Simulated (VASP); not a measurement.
Input of a VASP 6.6.1 run:

The input INCAR:

```
PREC = Accurate ; ENCUT = 520
EDIFF = 1E-6 ; ISMEAR = 0
SIGMA = 0.1 ; LREAL = F
LASPH = T ; NELM = 60
ALGO = Fast ; ISIF = 2
LWAVE = F ; LCHARG = F
GGA = PE ; NBANDS = 36
```

Contents of KPOINTS:

```
Automatic mesh
0
Gamma
  4 4 4
```

The input POSCAR:

```
Y
1.0
    5.9894526752     -0.0020284843      1.5714110910
   -1.1334603656      6.0898141188      0.2388563868
    0.9485809470     -2.1067470898      4.5043951237
Y
5
Direct
    0.3490357243      0.8108872762     -0.1831458916
    0.1490737932      0.2108845510      0.6168627634
    0.9490544464      0.6109199950      0.4168263373
    0.5490259946      0.4108821384      1.0168479167
    0.7490651411      0.0109404207      0.2168064532
```

Potentials or basis: VASP PAW PBE potentials, release 64 (Y_sv).

Command:

```console
$ cat potpaw_PBE.64/Y_sv/POTCAR > POTCAR
$ mpirun -np 1 vasp_std > vasp.out
```

Task: Estimate the band gap on the k mesh.

Result: Zero (an odd number of electrons rules out a gap without spin polarisation).

Task: Predict the pressure.

Result: -0.1 GPa.

Caveat: the k points lie up to 0.37 Å⁻¹ apart, too coarse for converged energies and pressures of a metal.

Cost: the PBE single point behind this (5 atoms in its input) took 2.8 min (wall time) on one MPI rank of Intel Xeon 6975P-C (Granite Rapids). The host was shared with other jobs.
